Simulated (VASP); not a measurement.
# Ti8O17 (a cell with a defect) in VASP: notebook

Runs on Ti8O17 (a cell with a defect). Level: PBE. Tasks: single point.

All numbers are computed with VASP 6.6.1; they aren't measurements. Logs are shortened: lines on timing, memory, paths and dates and some standing lists are left out, and cuts for length are marked.

## 1. The cell of the first run

The cell holds a defect, 25 atoms: a = 7.597 Å, b = 7.597 Å, c = 5.545 Å, α = 110.03°, β = 110.03°, γ = 90.00°.

## 2. Single point, PBE

File INCAR:

```
  PREC = Accurate
  ENCUT = 520
  EDIFF = 1E-6
  ISMEAR = -1
  SIGMA = 0.01
  LREAL = False
  LASPH = True
  NELM = 120
  ALGO = Normal
  ISIF = 2
  LWAVE = False
  LCHARG = False
  GGA = PE
  NELECT = 200.0
  NBANDS = 117
  GGA_COMPAT = False
```

File KPOINTS:

```
Automatic mesh
0
Gamma
  1 1 1
```

File POSCAR:

```
Ti8O17
1.0
    0.0000000000     -7.5970067500      0.0000000000
    7.5970067500      0.0000000000      0.0000000000
   -1.8992516900      1.8992516900      4.8515712600
Ti O
8 17
Direct
    0.0004953663     -0.0047911368     -0.0088758026
    0.3460818842      0.1441809277      0.5269112474
    0.0021419406      0.4998318094     -0.0083554183
    0.3690736484      0.6282166899      0.5133767314
    0.5012366785      0.0155687884      0.0062348512
    0.8567925342      0.1166818121      0.4901119999
    0.4661581409      0.4983930605     -0.0190611910
    0.8591491882      0.6148405218      0.4758239439
    0.5390795469      0.2312417766      0.9355516267
    0.0807998165      0.0504706552      0.3840559204
    0.2710182326      0.0565955004      0.1090868894
    0.4488700069      0.4100131360      0.5685179215
    0.4830149671      0.7345277464      0.9149729435
    0.1028198130      0.5715961145      0.4125108991
    0.2714985854      0.5925069719      0.1301277263
    0.3818554502      0.9111448382      0.6050681570
    0.9730447091      0.2230637703      0.9066108428
    0.6002718129      0.0818843291      0.4115358154
    0.7714307658      0.0147120434      0.0854171734
    0.8681060900      0.3914614132      0.5740301145
    0.9869233973      0.7214882707      0.8891641900
    0.5971422672      0.5998537692      0.3810455313
    0.7859107210      0.5404796857      0.0772303181
    0.8809091489      0.8896117888      0.5827240694
    0.2447870685      0.3282423162      0.7532211402
```

Potentials or basis: VASP PAW PBE potentials, release 64 (Ti_sv, O).

The run is started by

```
> cat potpaw_PBE.64/Ti_sv/POTCAR potpaw_PBE.64/O/POTCAR > POTCAR
> mpirun -np 1 vasp_gam > vasp.out
```

OUTCAR:

```text
PREC = Accurate
   ENCUT = 520
   EDIFF = 1E-6
   ISMEAR = -1
   LREAL = False
   LASPH = True
   NELM = 120
   ISIF = 2
   GGA = PE
   NELECT = 200.0

 ion  position               nearest neighbor table
   1  0.000  0.995  0.991-  11 1.93  17 1.94  10 1.94  21 1.95  19 1.97  24 1.99
   2  0.346  0.144  0.527-  25 1.89  10 1.93  16 1.96  11 2.04  12 2.07   9 2.10  18 2.24   7 2.86

   3  0.002  0.500  0.992-  23 1.86  21 1.94  15 1.96  17 1.99  20 2.04  14 2.06
   4  0.369  0.628  0.513-  12 1.85  14 1.91  15 1.91  13 1.95  16 2.03  22 2.09
   5  0.501  0.016  0.006-   9 1.85  19 1.95  16 1.95  18 1.98  11 2.01  13 2.01
   6  0.857  0.117  0.490-  18 1.84  24 1.95  19 1.97  20 1.97  10 1.99  17 2.02
   7  0.466  0.498  0.981-  25 1.88  15 1.95  22 1.96  13 1.96   9 2.06  12 2.11  23 2.30   2 2.86

   8  0.859  0.615  0.476-  22 1.87  20 1.95  23 1.95  24 1.95  14 2.01  21 2.01
   9  0.539  0.231  0.936-   5 1.85   7 2.06   2 2.10
  10  0.081  0.050  0.384-   2 1.93   1 1.94   6 1.99
  11  0.271  0.057  0.109-   1 1.93   5 2.01   2 2.04
  12  0.449  0.410  0.569-   4 1.85   2 2.07   7 2.11
  13  0.483  0.735  0.915-   4 1.95   7 1.96   5 2.01
  14  0.103  0.572  0.413-   4 1.91   8 2.01   3 2.06
[... 8 lines left out ...]
  23  0.786  0.540  0.077-   3 1.86   8 1.95   7 2.30
  24  0.881  0.890  0.583-   6 1.95   8 1.95   1 1.99
  25  0.245  0.328  0.753-   7 1.88   2 1.89

  LATTYP: Found a base centered monoclinic cell.
 ALAT       =    10.7437899793
 B/A-ratio  =     1.0000000000
 C/A-ratio  =     0.5161543360
 COS(beta)  =    -0.4843512549

  Lattice vectors:

 A1 = (   0.0000000000,  -7.5970067500,   0.0000000000)
 A2 = (   7.5970067500,   0.0000000000,   0.0000000000)
 A3 = (  -1.8992516900,   1.8992516900,   4.8515712600)

Analysis of symmetry for initial positions (statically):
=====================================================================
 Subroutine PRICEL returns:
 Original cell was already a primitive cell.

 Routine SETGRP: Setting up the symmetry group for a
 base centered monoclinic supercell.

 Subroutine GETGRP returns: Found  1 space group operations
 (whereof  1 operations were pure point group operations)
 out of a pool of  4 trial point group operations.

The static configuration has the point symmetry C_1 .

Analysis of symmetry for dynamics (positions and initial velocities):
=====================================================================
 Subroutine PRICEL returns:
 Original cell was already a primitive cell.

 Routine SETGRP: Setting up the symmetry group for a
 base centered monoclinic supercell.

 Subroutine GETGRP returns: Found  1 space group operations
 (whereof  1 operations were pure point group operations)
 out of a pool of  4 trial point group operations.

The dynamic configuration has the point symmetry C_1 .

 Subroutine INISYM returns: Found  1 space group operations
 (whereof  1 operations are pure point group operations),
 and found     1 'primitive' translations

----------------------------------------------------------------------------------------

                                     Primitive cell

  volume of cell :     280.0061

  direct lattice vectors                    reciprocal lattice vectors
     0.000000000 -7.597006750  0.000000000     0.000000000 -0.131630790  0.051529698
     7.597006750  0.000000000  0.000000000     0.131630790  0.000000000  0.051529698
    -1.899251690  1.899251690  4.851571260     0.000000000  0.000000000  0.206118790

  length of vectors
     7.597006750  7.597006750  5.545453783     0.141357613  0.141357613  0.206118790

  position of ions in fractional coordinates (direct lattice)
     0.000495366  0.995208863  0.991124197
     0.346081884  0.144180928  0.526911247
     0.002141941  0.499831809  0.991644582
     0.369073648  0.628216690  0.513376731
     0.501236678  0.015568788  0.006234851
     0.856792534  0.116681812  0.490112000
[... 17 lines left out ...]
     0.880909149  0.889611789  0.582724069
     0.244787069  0.328242316  0.753221140

  ion indices of the primitive-cell ions
   primitive index   ion index
                 1           1
                 2           2
                 3           3
                 4           4
                 5           5
                 6           6
[... 17 lines left out ...]
                24          24
                25          25

----------------------------------------------------------------------------------------

 KPOINTS: Automatic mesh

Automatic generation of k-mesh.
 Grid dimensions read from file:
 generate k-points for:    1    1    1

 Generating k-lattice:

  Cartesian coordinates                     Fractional coordinates (reciprocal lattice)
     0.000000000 -0.131630790  0.051529698     1.000000000  0.000000000  0.000000000
     0.131630790  0.000000000  0.051529698     0.000000000  1.000000000  0.000000000
     0.000000000  0.000000000  0.206118790     0.000000000  0.000000000  1.000000000

  Length of vectors
     0.141357613  0.141357613  0.206118790

  Shift w.r.t. Gamma in fractional coordinates (k-lattice)
     0.000000000  0.000000000  0.000000000

 Subroutine IBZKPT returns following result:
 ===========================================

 Found      1 irreducible k-points:

 Following reciprocal coordinates:
            Coordinates               Weight
  0.000000  0.000000  0.000000      1.000000
   k-points           NKPTS =      1   k-points in BZ     NKDIM =      1   number of bands    NBANDS=    117
   number of dos      NEDOS =    301   number of ions     NIONS =     25
   total plane-waves  NPLWV = 151200
   dimension x,y,z NGX =    60 NGY =   60 NGZ =   42
   dimension x,y,z NGXF=   120 NGYF=  120 NGZF=   84
   ions per type =               8  17
   NGX,Y,Z   is equivalent  to a cutoff of  13.13, 13.13, 12.59 a.u.
   NGXF,Y,Z  is equivalent  to a cutoff of  26.26, 26.26, 25.18 a.u.
 SYSTEM =  unknown system
   PREC   = accura    normal or accurate (medium, high low for compatibility)
   ISTART =      0    job   : 0-new  1-cont  2-samecut
   ICHARG =      2    charge: 1-file 2-atom 10-const
   ISPIN  =      1    spin polarized calculation?
   LNONCOLLINEAR =      F non collinear calculations
   LSORBIT =      F    spin-orbit coupling
   LASPH  =      T    aspherical Exc in radial PAW
   ENCUT  =  520.0 eV  38.22 Ry    6.18 a.u.  14.13 14.13 10.31*2*pi/ulx,y,z
   NELM   =    120;   NELMIN=  2; NELMDL= -5     # of ELM steps
   EDIFF  = 0.1E-05   stopping-criterion for ELM
   LREAL  =      F    real-space projection
   EDIFFG = 0.1E-04   stopping-criterion for IOM
   NSW    =      0    number of steps for IOM
   IBRION =     -1    ionic relax: 0-MD 1-quasi-New 2-CG
   NFREE  =      0    steps in history (QN), initial steepest desc. (CG)
   ISIF   =      2    stress and relaxation
   ISYM   =      2    0-nonsym 1-usesym 2-fastsym
   POTIM  = 0.5000    time-step for ionic-motion
   TEBEG  =    0.0;   TEEND  =   0.0 temperature during run
   PSTRESS=    0.0 pullay stress
   NELECT =     200.0000    total number of electrons
   NUPDOWN=      -1.0000    fix difference up-down
   EMIN   =  10.00;   EMAX   =-10.00  energy-range for DOS
   EFERMI =   0.00;   METHOD = LEGACY
   ISMEAR =    -1;   SIGMA  =   0.01  broadening in eV -4-tet -1-fermi 0-gaus
   EFERMI_NEDOS =   21; number of points for ismear=-14 and -15
   IALGO  =     38    algorithm
   IMIX   =      4    mixing-type and parameters
     AMIX     =   0.40;   BMIX     =  1.00
     AMIX_MAG =   1.60;   BMIX_MAG =  1.00
  volume/ion in A,a.u.               =      11.20        75.58
  Fermi-wavevector in a.u.,A,eV,Ry     =   1.463398  2.765421 29.137321  2.141533
  Thomas-Fermi vector in A             =   2.579497
   LORBIT       =      0    0 simple, 1 ext, 2 COOP (PROOUT), +10 PAW based schemes
   GGA     = PE    functional components
   LHFCALC =     F    Hartree Fock is set to
   AEXX    =    0.0000 exact exchange contribution
   IVDW    =     0    specifies the selected vdW correction
   LEPSILON=     F    determine dielectric tensor
   LRPA    =     F    only Hartree local field effects (RPA)
 non-spin polarized calculation
  energy-cutoff  :      520.00
  volume of cell :      280.01
 maximum number of plane-waves:      3769
 NGX is ok and might be reduce to    60

 number of electron     199.9999999 magnetization

 Free energy of the ion-electron system (eV)
  ---------------------------------------------------
  ext. energy  EPLUGINS =         0.00000000
  ---------------------------------------------------
  free energy    TOTEN  =      -209.27591988 eV

  energy without entropy =     -209.27591988  energy(sigma->0) =     -209.27591988

 E-fermi :   4.3905     XC(G=0): -10.8984

 val. band max:        4.0598437372   @ k =   0.0000   0.0000   0.0000
 cond. band min:       6.1493649735   @ k =   0.0000   0.0000   0.0000
 fundamental gap:      2.0895212363
 Fermi energy:         4.3904645581

 k-point     1 :       0.0000    0.0000    0.0000
  band No.  band energies     occupation
      1     -52.8379      2.00000
      2     -52.8236      2.00000
      3     -52.7723      2.00000
      4     -52.7678      2.00000
      5     -52.7515      2.00000
      6     -52.6224      2.00000
[... 104 lines left out ...]
    111       7.2622      0.00000
    112       7.3636      0.00000
 [bands above 112 left out]

------------------------ aborting loop because EDIFF is reached ----------------------------------------

  FORCE on cell =-STRESS in cart. coord.  units (eV):
  Direction    XX          YY          ZZ          XY          YZ          ZX
  --------------------------------------------------------------------------------------
  -------------------------------------------------------------------------------------
  Total       15.9979642     19.9271655     35.5925042      0.2737065     -4.9294137     -3.6497533
  in kB       91.5393585    114.0220040    203.6581003      1.5661316    -28.2057990    -20.8836621
  external PRESSURE =     136.4064876 kB  Pullay stress =       0.0000000 kB

 VOLUME and BASIS-vectors are now :
 -----------------------------------------------------------------------------
  energy-cutoff  :      520.00
  volume of cell :      280.01
      direct lattice vectors                 reciprocal lattice vectors
     0.000000000 -7.597006750  0.000000000     0.000000000 -0.131630790  0.051529698
     7.597006750  0.000000000  0.000000000     0.131630790  0.000000000  0.051529698
    -1.899251690  1.899251690  4.851571260     0.000000000  0.000000000  0.206118790

 POSITION                                       TOTAL-FORCE (eV/Angst)
 -----------------------------------------------------------------------------------
      5.67821      1.87863      4.80851         0.001874      0.007413     -0.026257
      0.09461     -1.62845      2.55635        -0.025187     -0.074866     -0.043657
      1.91384      1.86711      4.81103        -0.026390     -0.028467     -0.019762
      3.79753     -1.82882      2.49068         0.042056     -0.011579      0.012549
      0.10643     -3.79606      0.03025        -0.031039      0.024404      0.013231
     -0.04441     -5.57821      2.37781         0.005344     -0.037108      0.011445
[... 17 lines left out ...]
      5.65165     -5.58553      2.82713        -0.006047      0.005937     -0.021969
      1.06310     -0.42909      3.65431        -0.002121      0.106061     -0.007411
 -----------------------------------------------------------------------------------
    total drift:                                0.000271     -0.001908      0.001240

  FREE ENERGIE OF THE ION-ELECTRON SYSTEM (eV)
  ---------------------------------------------------
  free  energy   TOTEN  =      -209.2759198791 eV

  energy  without entropy=     -209.2759198791  energy(sigma->0) =     -209.27591988
```

Wall time 1.7 min (1 thread of Intel Xeon 8481C, shared host); peak memory 0.36 GiB.

What came out:

| Quantity | Value |
| --- | --- |
| Free energy | -209.2759 eV |
| Largest force | 0.106 eV/Å |

Forces in eV/Å, atoms in the order of the input:
```
Ti   0.002  0.007 -0.026
Ti  -0.025 -0.075 -0.044
Ti  -0.026 -0.028 -0.020
Ti   0.042 -0.012  0.013
Ti  -0.031  0.024  0.013
Ti   0.005 -0.037  0.011
Ti   0.030 -0.081  0.028
Ti   0.006 -0.027  0.009
O    0.044 -0.026  0.014
O   -0.021  0.011  0.026
O    0.014 -0.029 -0.002
O   -0.052 -0.031 -0.013
O    0.006 -0.002  0.021
O   -0.007  0.014  0.008
O    0.023 -0.013 -0.011
O   -0.016  0.006 -0.034
O    0.010  0.004  0.021
O   -0.011  0.074  0.031
O    0.004 -0.010 -0.022
O   -0.003  0.004 -0.010
O    0.002  0.002  0.012
O    0.000  0.041  0.024
O    0.011  0.070 -0.022
O   -0.006  0.006 -0.022
O   -0.002  0.106 -0.007
```

Caveat: the k points lie up to 1.28 Å⁻¹ apart, too coarse for converged energies, forces and pressures; the cell carries a net charge on a neutralising background, which shifts energy and pressure; the cell is charged against a uniform background, so pressure and absolute levels hang on convention.

## 3. Single point, PBE

File INCAR:

```
SYSTEM = Ti8O17
ALGO = Normal ; EDIFF = 1E-6
ENCUT = 520 ; GGA = PE
GGA_COMPAT = .False. ; ISIF = 2
ISMEAR = -1 ; LASPH = .True.
LCHARG = .False. ; LREAL = .False.
LWAVE = .False. ; NBANDS = 117
NELECT = 200.0 ; NELM = 120
PREC = Accurate ; SIGMA = 0.01
```

File KPOINTS:

```
k-points
0
Gamma
  1 1 1
  0 0 0
```

File POSCAR:

```
Ti8O17
1.0
    0.0000000000     -7.5970067500      0.0000000000
    7.5970067500      0.0000000000      0.0000000000
   -1.8992516900      1.8992516900      4.8515712600
Ti O
8 17
Direct
   -0.0054629024     -0.0150604982     -0.0180316840
    0.3592421945      0.1291663162      0.5075553605
    0.0415722325      0.5022168146     -0.0079254736
    0.3717668747      0.6317347890      0.5168243164
    0.5046578490      0.0092913021      0.0102403937
    0.8646709174      0.1177485851      0.4989026998
    0.4594686127      0.4977243376     -0.0069979391
    0.8547075809      0.5975087835      0.4437591215
    0.5254019245      0.2233469079      0.9315031683
    0.0926774145      0.0753796808      0.3960685924
    0.2715355978      0.0395031595      0.1008011578
    0.4139275288      0.3871742289      0.5766603952
    0.4966643453      0.7231161646      0.9135700091
    0.1125607803      0.5516302862      0.3934665488
    0.2965899368      0.6565961985      0.1697435647
    0.3665717108      0.9060722187      0.6260085315
    0.9519435804      0.2022813532      0.8982710480
    0.5961312969      0.0698366481      0.4152932920
    0.7729850027      0.0007617847      0.0885113249
    0.8760209356      0.3785051212      0.5638868015
    0.9841151032      0.7102016964      0.8874032286
    0.5952520161      0.5743225888      0.3913886653
    0.7893631390      0.5216586250      0.0740681690
    0.8939358265      0.8728217212      0.5717475538
    0.2240684645      0.3568411516      0.8605245139
```

Potentials or basis: VASP PAW PBE potentials, release 64 (Ti_sv, O).

The run is started by

```
> cat potpaw_PBE.64/Ti_sv/POTCAR potpaw_PBE.64/O/POTCAR > POTCAR
> mpirun -np 1 vasp_gam > vasp.out
```

It took 66 s on 1 thread of Intel Xeon 8481C, shared host; peak memory 0.37 GiB.

It converged, with:

```
Free energy   : -209.2046 eV
Largest force : 0.134 eV/Å
```

Forces on the atoms (eV/Å):
```
Ti  -0.056 -0.015 -0.022
Ti  -0.061 -0.107  0.000
Ti  -0.030  0.029 -0.002
Ti   0.019 -0.058  0.061
Ti  -0.074  0.019  0.008
Ti  -0.020 -0.055 -0.006
Ti   0.018 -0.096  0.029
Ti  -0.008  0.001  0.013
O    0.086 -0.027 -0.011
O    0.032  0.019  0.017
O   -0.002  0.004 -0.051
O   -0.006  0.060 -0.007
O    0.003 -0.027  0.041
O   -0.027  0.058  0.022
O    0.125 -0.012 -0.045
O   -0.006  0.039 -0.026
O    0.052  0.033  0.007
O   -0.008  0.013  0.033
O   -0.015 -0.029 -0.005
O   -0.018 -0.015 -0.005
O    0.060  0.018  0.002
O   -0.028  0.034  0.011
O    0.002  0.018 -0.087
O    0.045 -0.005 -0.008
O   -0.082  0.102  0.032
```

Levels at points of the mesh, in eV from the Fermi level:
| k point | band 96 | band 97 | band 98 | band 99 | band 100 | band 101 | band 102 | band 103 | band 104 | band 105 |
| --- | --- | --- | --- | --- | --- | --- | --- | --- | --- | --- |
| (0.00, 0.00, 0.00) | -0.89 | -0.81 | -0.72 | -0.57 | -0.41 | 1.90 | 2.41 | 2.42 | 2.44 | 2.61 |

Caveat: the k points lie up to 1.28 Å⁻¹ apart, too coarse for converged energies, forces and pressures; the cell carries a net charge on a neutralising background, which shifts energy and pressure; the cell is charged against a uniform background, so pressure and absolute levels hang on convention.

(Part 1 of 2 ends here.)
